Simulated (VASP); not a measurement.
# NbAs2 (C2/m) in VASP: single point with PBEsol

Aim: the single point of NbAs2 with PBEsol.

Program: VASP 6.6.1. These are calculated values, not measurements. Logs are shortened: lines on timing, memory, paths and dates and some standing lists are left out, and cuts for length are marked.

**1. The cell of the first run**

It takes space group C2/m (No. 12, monoclinic). Conventional cell: a = 9.333 Å, b = 3.361 Å, c = 7.773 Å, α = 90.00°, β = 119.38°, γ = 90.00°. Nb (site symmetry m) has 8 As at 2.65 to 2.72 Å and 3 Nb at 3.01 to 3.36 Å within 3.5 Å. Within 3.2 Å of As (site symmetry m) lie 3 As at 2.45 to 2.83 Å and 3 Nb at 2.65 to 2.66 Å. Within 3.5 Å of As (site symmetry m) lie 5 Nb at 2.69 to 2.72 Å and 9 As at 2.98 to 3.49 Å.

**2. Single point, PBEsol**

INCAR

```
PREC = Accurate ; ENCUT = 520
EDIFF = 1E-6 ; ISMEAR = 0
SIGMA = 0.1 ; LREAL = F
LASPH = T ; NELM = 80
ALGO = Normal ; ISIF = 2
LWAVE = F ; LCHARG = T
GGA = PS ; LELF = T
LVHAR = T ; NBANDS = 32
```

KPOINTS

```
Automatic mesh
0
Gamma
  12 12 6
```

POSCAR

```
NbAs2
1.0
    4.6665238742     -1.6806614348      0.0030134054
    4.6665238742      1.6806614348      0.0030134054
   -3.8180518623      0.0000000000      6.7705417316
Nb As
2 4
Direct
    0.8248355560      0.8615023583      0.3043761784
    0.1384976417      0.1751644440      0.6956238216
    0.1228481319      0.1595152874      0.0282770863
    0.8404847126      0.8771518681      0.9717229137
    0.5764885905      0.6131546328      0.3917967235
    0.3868453672      0.4235114095      0.6082032765
```

Potentials or basis: VASP PAW PBE potentials, release 64 (Nb_sv, As).

Run with:

```bash
> cat potpaw_PBE.64/Nb_sv/POTCAR potpaw_PBE.64/As/POTCAR > POTCAR
> mpirun -np 1 vasp_std > vasp.out
```

OUTCAR:

```text
PREC = Accurate
   ENCUT = 520
   EDIFF = 1E-6
   ISMEAR = 0
   LREAL = F
   LASPH = T
   NELM = 80
   ISIF = 2
   GGA = PS

 ion  position               nearest neighbor table
   1  0.825  0.862  0.304-   3 2.65   3 2.65   4 2.66   5 2.69   5 2.69   5 2.72   6 2.72   6 2.72
                             2 3.01
   2  0.138  0.175  0.696-   4 2.65   4 2.65   3 2.66   6 2.69   6 2.69   6 2.72   5 2.72   5 2.72
                             1 3.01
   3  0.123  0.160  0.028-   4 2.45   1 2.65   1 2.65   2 2.66   4 2.83   4 2.83
   4  0.840  0.877  0.972-   3 2.45   2 2.65   2 2.65   1 2.66   3 2.83   3 2.83
   5  0.576  0.613  0.392-   1 2.69   1 2.69   1 2.72   2 2.72   2 2.72
   6  0.387  0.424  0.608-   2 2.69   2 2.69   2 2.72   1 2.72   1 2.72

  LATTYP: Found a base centered monoclinic cell.
 ALAT       =     9.3330496943
 B/A-ratio  =     0.3601526810
 C/A-ratio  =     0.8328345143
 COS(beta)  =    -0.4906387457

  Lattice vectors:

 A1 = (   4.6665238742,  -1.6806614348,   0.0030134054)
 A2 = (   4.6665238742,   1.6806614348,   0.0030134054)
 A3 = (  -3.8180518623,   0.0000000000,   6.7705417316)

Analysis of symmetry for initial positions (statically):
=====================================================================
 Subroutine PRICEL returns:
 Original cell was already a primitive cell.

 Routine SETGRP: Setting up the symmetry group for a
 base centered monoclinic supercell.

 Subroutine GETGRP returns: Found  4 space group operations
 (whereof  2 operations were pure point group operations)
 out of a pool of  4 trial point group operations.

The static configuration has the point symmetry C_2 .
 The point group associated with its full space group is C_2h.

Analysis of symmetry for dynamics (positions and initial velocities):
=====================================================================
 Subroutine PRICEL returns:
 Original cell was already a primitive cell.

 Routine SETGRP: Setting up the symmetry group for a
 base centered monoclinic supercell.

 Subroutine GETGRP returns: Found  4 space group operations
 (whereof  2 operations were pure point group operations)
 out of a pool of  4 trial point group operations.

The dynamic configuration has the point symmetry C_2 .
 The point group associated with its full space group is C_2h.

 Subroutine INISYM returns: Found  4 space group operations
 (whereof  2 operations are pure point group operations),
 and found     1 'primitive' translations

----------------------------------------------------------------------------------------

                                     Primitive cell

  volume of cell :     106.2393

  direct lattice vectors                    reciprocal lattice vectors
     4.666523874 -1.680661435  0.003013405     0.107107132 -0.297501918  0.060399980
     4.666523874  1.680661435  0.003013405     0.107107132  0.297501918  0.060399980
    -3.818051862  0.000000000  6.770541732    -0.000095342  0.000000000  0.147644904

  length of vectors
     4.959947279  4.959947279  7.772885910     0.321912234  0.321912234  0.147644934

  position of ions in fractional coordinates (direct lattice)
     0.824835556  0.861502358  0.304376178
     0.138497642  0.175164444  0.695623822
     0.122848132  0.159515287  0.028277086
     0.840484713  0.877151868  0.971722914
     0.576488590  0.613154633  0.391796724
     0.386845367  0.423511410  0.608203276

  ion indices of the primitive-cell ions
   primitive index   ion index
                 1           1
                 2           2
                 3           3
                 4           4
                 5           5
                 6           6

----------------------------------------------------------------------------------------

 KPOINTS: Automatic mesh

Automatic generation of k-mesh.
 Grid dimensions read from file:
 generate k-points for:   12   12    6

 Generating k-lattice:

  Cartesian coordinates                     Fractional coordinates (reciprocal lattice)
     0.008925594 -0.024791826  0.005033332     0.083333333 -0.000000000  0.000000000
     0.008925594  0.024791826  0.005033332    -0.000000000  0.083333333  0.000000000
    -0.000015890  0.000000000  0.024607484     0.000000000  0.000000000  0.166666667

  Length of vectors
     0.026826020  0.026826020  0.024607489

  Shift w.r.t. Gamma in fractional coordinates (k-lattice)
     0.000000000  0.000000000  0.000000000

 Subroutine IBZKPT returns following result:
 ===========================================

 Found    242 irreducible k-points:

 Following reciprocal coordinates:
            Coordinates               Weight
  0.000000  0.000000  0.000000      1.000000
  0.083333 -0.000000  0.000000      4.000000
  0.166667 -0.000000  0.000000      4.000000
  0.250000 -0.000000  0.000000      4.000000
  0.333333 -0.000000  0.000000      4.000000
  0.416667 -0.000000  0.000000      4.000000
[... 16 lines left out ...]
  0.500000  0.166667  0.000000      4.000000
 -0.416667  0.166667 -0.000000      4.000000
 [... further k-points ...]
   k-points           NKPTS =    242   k-points in BZ     NKDIM =    242   number of bands    NBANDS=     32
   number of dos      NEDOS =    301   number of ions     NIONS =      6
   total plane-waves  NPLWV =  96000
   dimension x,y,z NGX =    40 NGY =   40 NGZ =   60
   dimension x,y,z NGXF=    80 NGYF=   80 NGZF=  120
   ions per type =               2   4
   NGX,Y,Z   is equivalent  to a cutoff of  13.41, 13.41, 12.83 a.u.
   NGXF,Y,Z  is equivalent  to a cutoff of  26.81, 26.81, 25.67 a.u.
 SYSTEM =  unknown system
   PREC   = accura    normal or accurate (medium, high low for compatibility)
   ISTART =      0    job   : 0-new  1-cont  2-samecut
   ICHARG =      2    charge: 1-file 2-atom 10-const
   ISPIN  =      1    spin polarized calculation?
   LNONCOLLINEAR =      F non collinear calculations
   LSORBIT =      F    spin-orbit coupling
   LASPH  =      T    aspherical Exc in radial PAW
   ENCUT  =  520.0 eV  38.22 Ry    6.18 a.u.   9.22  9.22 14.45*2*pi/ulx,y,z
   NELM   =     80;   NELMIN=  2; NELMDL= -5     # of ELM steps
   EDIFF  = 0.1E-05   stopping-criterion for ELM
   LREAL  =      F    real-space projection
   EDIFFG = 0.1E-04   stopping-criterion for IOM
   NSW    =      0    number of steps for IOM
   IBRION =     -1    ionic relax: 0-MD 1-quasi-New 2-CG
   NFREE  =      0    steps in history (QN), initial steepest desc. (CG)
   ISIF   =      2    stress and relaxation
   ISYM   =      2    0-nonsym 1-usesym 2-fastsym
   POTIM  = 0.5000    time-step for ionic-motion
   TEBEG  =    0.0;   TEEND  =   0.0 temperature during run
   PSTRESS=    0.0 pullay stress
   NELECT =      46.0000    total number of electrons
   NUPDOWN=      -1.0000    fix difference up-down
   EMIN   =  10.00;   EMAX   =-10.00  energy-range for DOS
   EFERMI =   0.00;   METHOD = LEGACY
   ISMEAR =     0;   SIGMA  =   0.10  broadening in eV -4-tet -1-fermi 0-gaus
   EFERMI_NEDOS =   21; number of points for ismear=-14 and -15
   IALGO  =     38    algorithm
   IMIX   =      4    mixing-type and parameters
     AMIX     =   0.40;   BMIX     =  1.00
     AMIX_MAG =   1.60;   BMIX_MAG =  1.00
  volume/ion in A,a.u.               =      17.71       119.49
  Fermi-wavevector in a.u.,A,eV,Ry     =   1.238509  2.340442 20.870024  1.533904
  Thomas-Fermi vector in A             =   2.373031
   LORBIT       =      0    0 simple, 1 ext, 2 COOP (PROOUT), +10 PAW based schemes
   GGA     = PS    functional components
   LHFCALC =     F    Hartree Fock is set to
   AEXX    =    0.0000 exact exchange contribution
   IVDW    =     0    specifies the selected vdW correction
   LEPSILON=     F    determine dielectric tensor
   LRPA    =     F    only Hartree local field effects (RPA)
 non-spin polarized calculation
 Gauss-broadening in eV      SIGMA  =   0.10
  energy-cutoff  :      520.00
  volume of cell :      106.24
 maximum number of plane-waves:      2891
 NGX is ok and might be reduce to    40
   NGX = 19   NGY = 19   NGZ = 29

 number of electron      45.9999999 magnetization

 Free energy of the ion-electron system (eV)
  ---------------------------------------------------
  ext. energy  EPLUGINS =         0.00000000
  ---------------------------------------------------
  free energy    TOTEN  =       -45.89314461 eV

  energy without entropy =      -45.89022573  energy(sigma->0) =      -45.89168517

 E-fermi :   8.3339     XC(G=0): -11.5817

 val. band max:        8.3245649658   @ k =  -0.4167   0.4167   0.3333
 cond. band min:       8.3346527202   @ k =   0.0833   0.0000   0.5000
 fundamental gap:      0.0100877544
 Fermi energy:         8.3339002951

 k-point     1 :       0.0000    0.0000    0.0000
  band No.  band energies     occupation
      1     -46.5029      2.00000
      2     -46.4715      2.00000
      3     -22.8007      2.00000
      4     -22.6789      2.00000
      5     -22.6420      2.00000
      6     -22.5417      2.00000
[... 24 lines left out ...]
     31      13.0867      0.00000
     32      13.5042      0.00000

 k-point     2 :       0.0833   -0.0000    0.0000
  band No.  band energies     occupation
      1     -46.5018      2.00000
      2     -46.4705      2.00000
      3     -22.7971      2.00000
      4     -22.6779      2.00000
      5     -22.6399      2.00000
      6     -22.5588      2.00000
[... 24 lines left out ...]
     31      12.7888      0.00000
     32      13.3783      0.00000
[... 733 lines left out ...]
     31      12.7876      0.00000
     32      13.0911      0.00000

 k-point    24 :      -0.4167    0.1667   -0.0000
  band No.  band energies     occupation
      1     -46.4868      2.00000
      2     -46.4571      2.00000
      3     -22.7757      2.00000
      4     -22.7473      2.00000
      5     -22.7201      2.00000
      6     -22.6672      2.00000
[... 24 lines left out ...]
     31      12.7152      0.00000
     32      12.9846      0.00000

 [... further k-points ...]

------------------------ aborting loop because EDIFF is reached ----------------------------------------

  FORCE on cell =-STRESS in cart. coord.  units (eV):
  Direction    XX          YY          ZZ          XY          YZ          ZX
  --------------------------------------------------------------------------------------
  -------------------------------------------------------------------------------------
  Total        0.1952727      0.0777338      0.0728895      0.0000000      0.0000000      0.0008857
  in kB        2.9448755      1.1722900      1.0992340      0.0000000      0.0000000      0.0133573
  external PRESSURE =       1.7387999 kB  Pullay stress =       0.0000000 kB

 VOLUME and BASIS-vectors are now :
 -----------------------------------------------------------------------------
  energy-cutoff  :      520.00
  volume of cell :      106.24
      direct lattice vectors                 reciprocal lattice vectors
     4.666523874 -1.680661435  0.003013405     0.107107132 -0.297501918  0.060399980
     4.666523874  1.680661435  0.003013405     0.107107132  0.297501918  0.060399980
    -3.818051862  0.000000000  6.770541732    -0.000095342  0.000000000  0.147644904

 POSITION                                       TOTAL-FORCE (eV/Angst)
 -----------------------------------------------------------------------------------
      6.70721      0.06162      2.06587         0.000578     -0.000000      0.002188
     -1.19222      0.06162      4.71070        -0.000578     -0.000000     -0.002188
      1.20969      0.06163      0.19230         0.024849     -0.000000      0.007406
      4.30530      0.06163      6.58427        -0.024849     -0.000000     -0.007406
      4.05560      0.06162      2.65626         0.008663     -0.000000     -0.008796
      1.45940      0.06162      4.12031        -0.008663      0.000000      0.008796
 -----------------------------------------------------------------------------------
    total drift:                               -0.000000      0.000129      0.000000

  FREE ENERGIE OF THE ION-ELECTRON SYSTEM (eV)
  ---------------------------------------------------
  free  energy   TOTEN  =       -45.8931446144 eV

  energy  without entropy=      -45.8902257260  energy(sigma->0) =      -45.89168517
```

It took 27 min on 1 thread of Intel Xeon 8259CL, shared host; peak memory 0.79 GiB.

What came out:

```
Free energy            : -45.8931 eV
Pressure               : 0.2 GPa
Largest force          : 0.026 eV/Å
Band gap on the k mesh : zero (bands 23 and 24 overlap by 0.34 eV)
```

Forces in eV/Å, atoms in the order of the input:
```
Nb   0.001  0.000  0.002
Nb  -0.001  0.000 -0.002
As   0.025  0.000  0.007
As  -0.025  0.000 -0.007
As   0.009  0.000 -0.009
As  -0.009  0.000  0.009
```

Caveat: the PAW data sets were made with another functional, which shifts forces and pressure a little.
